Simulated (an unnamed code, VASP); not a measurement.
## Two plane-wave programs on Cd

```
CELL_PARAMETERS angstrom
0.00000 1.91514 1.91514
1.91514 0.00000 1.91514
1.91514 1.91514 0.00000
ATOMIC_POSITIONS crystal
Cd 0.00000 0.00000 0.00000
```

Alike in both runs: task relaxation of cell and atoms; functional PBEsol; k mesh 8 × 8 × 8; occupations gaussian, width 0.1 eV; no spin polarisation.

|  | VASP | unnamed code |
| --- | --- | --- |
| version | VASP 6.6.1 | unnamed code |
| potentials or method | VASP PAW PBE potentials, release 64 (Cd), cutoff 500 eV | scalar-relativistic, plane waves, PAW |
| valence electrons in the cell | 12 | 20 |

|  | VASP | unnamed code | unnamed code less VASP |
| --- | --- | --- | --- |
| gap on the k mesh at the Fermi level, each at its own relaxed structure (eV) | none | none | - |
| relaxed volume (Å³/atom) | 20.75 | 20.97 | +0.219 |
| relaxed cell length with the largest relative difference (Å) | 3.085 | 3.095 | +0.0108 |

VASP's potentials were made for PBE, not for PBEsol. A gap of «none» marks a metal or a gap that the smearing closes. VASP's potentials hold 12 valence electrons a cell and the unnamed code's 20, so a difference there can come from the potentials and not from the codes.

Noted on VASP's run: the volume moved by over 15 %.

How long it took:

- unnamed code: 6.4 s of wall time on 1 thread of an Arm Neoverse V1, started by `dft run input.yaml --threads 1 --pin off --max-ram 2560MiB --backend cpu --events-out ev --progress --plain --runs-dir out`.

Each time is that of a single run on a host shared with other jobs, which can slow it. The unnamed code's time covers its whole relaxation, of 10 steps. The unnamed code was a development build. These times show the scale of the cost.
